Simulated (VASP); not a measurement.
Mn: single point with LDA

The system is Mn.

```xyz
4
Lattice="2.5277 0.0000 0.0000 -1.2639 2.1891 0.0000 0.0000 0.0000 8.1395" Properties=species:S:1:pos:R:3 pbc="T T T"
Mn    2.5277    0.0000    8.1395
Mn    1.2639    2.1891    4.0698
Mn    0.0000    1.4594    2.0349
Mn    1.2639    0.7297    6.1046
```

This cell differs from its parent crystal: volume scaled by 1.12.

```json
{"Program": "VASP 6.6.1", "Task": "single point", "Functional": "LDA", "Potentials or basis": "VASP PAW LDA potentials, release 64 (Mn_pv)", "Cutoff": "520 eV", "k mesh": "17 × 17 × 5", "Occupations": "fermi-dirac, width 0.1 eV", "Spin": "no spin polarisation", "Dipole correction": "no", "Further INCAR settings": "ALGO = Normal; EDIFF = 1e-07; NBANDS = 34"}
```

```json
{"Pressure": "-28.9 GPa", "Band gap on the k mesh": "zero (band 26 reaches 10.76 eV, above the bottom of band 27 at 8.77 eV)"}
```

Stress tensor (GPa, compression positive):
```
-28.78   0.00   0.00
  0.00 -28.78   0.00
  0.00   0.00 -29.15
```

Levels at points of the mesh, in eV from the Fermi level:
```tsv
k point	band 22	band 23	band 24	band 25	band 26	band 27	band 28	band 29	band 30	band 31
(0.00, 0.00, 0.00)	-1.10	-0.93	-0.72	-0.72	-0.65	-0.65	0.21	0.21	0.64	0.64
```

Run time: 94 s on 1 thread of Intel(R) Xeon(R) 6975P-C (Granite Rapids) (shared host), peak memory 0.21 GiB.

Caveat: the run has no spin polarisation. Spin polarisation is off, so any magnetic state and its effect on volume and gap are missing.
